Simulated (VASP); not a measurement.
YSe2, 6 atoms in the cell. The structure is orthorhombic, space group Immm (No. 71). Conventional cell: a = 4.165 Å, b = 5.792 Å, c = 13.613 Å, α = 90.00°, β = 90.00°, γ = 90.00°. Y (site symmetry mm2) has 8 Se at 2.85 to 3.17 Å within 3.8 Å. Se (site symmetry mm2) has 4 Y at 2.85 to 2.99 Å and 8 Se at 3.76 to 3.88 Å within 3.9 Å. Se (site symmetry m2m) has 1 Se at 2.44 Å and 4 Y at 3.17 Å within 3.2 Å. 

- Program: VASP 6.6.1
- Task: single point
- Functional: r2SCAN
- Potentials or basis: VASP PAW PBE potentials, release 64 (Y_sv, Se)
- Cutoff: 520 eV
- k mesh: 6 × 6 × 6
- Occupations: gaussian, width 0.01 eV
- Spin: no spin polarisation
- Dipole correction: no
- Further INCAR settings: ALGO = Normal; EDIFF = 1e-06; NBANDS = 32

Potentials or basis: VASP PAW PBE potentials, release 64 (Y_sv, Se).

Run with:

```console
$ cat potpaw_PBE.64/Y_sv/POTCAR potpaw_PBE.64/Se/POTCAR > POTCAR
$ cp INCAR.step1 INCAR
$ mpirun -np 1 vasp_std > vasp.out
$ cp INCAR.step2 INCAR
$ mpirun -np 1 vasp_std > vasp.out
```

Hardware: 1 thread of Intel(R) Xeon(R) 6975P-C (Granite Rapids) (shared host).

Q: Estimate the wall time of this run.

A: It took 18 min on 1 thread of Intel(R) Xeon(R) 6975P-C (Granite Rapids) (shared host), peak memory 0.66 GiB. Counts: k points 46.
